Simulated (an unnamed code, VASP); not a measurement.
## One calculation of Cs, two programs

```xyz
4
Lattice="5.4761 0.0000 0.0000 -2.7381 4.7424 0.0000 0.0000 0.0000 18.0150" Properties=species:S:1:pos:R:3 pbc="T T T"
Cs    0.0000    0.0000    0.0000
Cs    0.0000    3.1616    4.5038
Cs    0.0000    0.0000    9.0075
Cs    2.7381    1.5808   13.5113
```

Alike in both runs: functional PBE; k mesh 9 × 9 × 3; occupations gaussian, width 0.1 eV; no spin polarisation.

The unnamed code relaxed the structure, and its values are those at the end. VASP's run is a single point on that final structure, the one shown.

```csv
,VASP,unnamed code
version,VASP 6.6.1,unnamed code
potentials or method,"VASP PAW PBE potentials, release 64 (Cs_sv)","scalar-relativistic, plane waves, PAW"
plane-wave cutoff (eV),500,420
valence electrons in the cell,36,36
```

```tsv
	VASP	unnamed code	unnamed code less VASP
gap on the k mesh at the Fermi level (eV)	none	none	-
pressure (GPa)	0.0	0.0	+0.01
```

A gap of «none» marks a metal or a gap that the smearing closes. The functional is the same, so the differences come from potentials, cutoffs and numerics.

Neither program's run includes spin-orbit coupling.

How long it took:

- unnamed code: 16 s of wall time on 1 thread of an AMD EPYC 9R45 (Zen 5), started by `dft run input.yaml --threads 1 --pin off --max-ram 2560MiB --backend cpu --events-out ev --progress --plain --runs-dir out`.

Each time is that of a single run on a shared host, so it is rough. The unnamed code's time covers its whole relaxation, of 2 steps. The unnamed code was a development build. These times show the scale of the cost.
